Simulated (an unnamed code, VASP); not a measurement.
NbBiF: VASP beside the unnamed code

```xyz
3
Lattice="4.1233 0.0000 0.0000 -2.0617 3.5709 0.0000 0.0000 0.0000 3.7530" Properties=species:S:1:pos:R:3 pbc="T T T"
Nb    0.0000    2.3806    3.1283
Bi    2.0617    1.1903    1.2512
F     0.0000    0.0000   -0.6265
```

Change from the starting cell: species swapped into the BaInGe type (P3m1, No. 156).

Alike in both runs: functional PBE; k mesh 6 × 6 × 4; occupations gaussian, width 0.1 eV; collinear spin.

The unnamed code relaxed the structure, and its values are those at the end. VASP's run is a single point on that final structure, the one shown.

|  | VASP | unnamed code |
| --- | --- | --- |
| version | VASP 6.6.1 | unnamed code |
| potentials or method | VASP PAW PBE potentials, release 64 (Nb_sv, Bi_d, F) | scalar-relativistic, plane waves, PAW |
| plane-wave cutoff (eV) | 520 | 420 |
| valence electrons in the cell | 35 | 35 |

```tsv
	VASP	unnamed code	unnamed code less VASP
gap on the k mesh at the Fermi level (eV)	none	none	-
pressure (GPa)	-0.3	-0.1	+0.20
net moment per atom (μB)	0.24	0.24	0.000
size of the moment on the site where the two differ most (μB)	0.64	0.51	-0.134
```

Site moments also hang on the region over which each program counts them. A gap of «none» marks a metal or a gap that the smearing closes. The unnamed code's warnings: no starting moments.

The k mesh is coarse, so the values compare programs but aren't converged. Neither program's run includes spin-orbit coupling.

How long it took:

- unnamed code: 101 s of wall time on 1 thread of an Arm Neoverse V2, started by `dft run input.yaml --threads 1 --pin off --max-ram 2560MiB --backend cpu --events-out ev --progress --plain --runs-dir out`.

Each time is that of a single run on a shared host, so it is rough. The unnamed code's time covers its whole relaxation, of 12 steps. The unnamed code was a development build. These times show the scale of the cost.
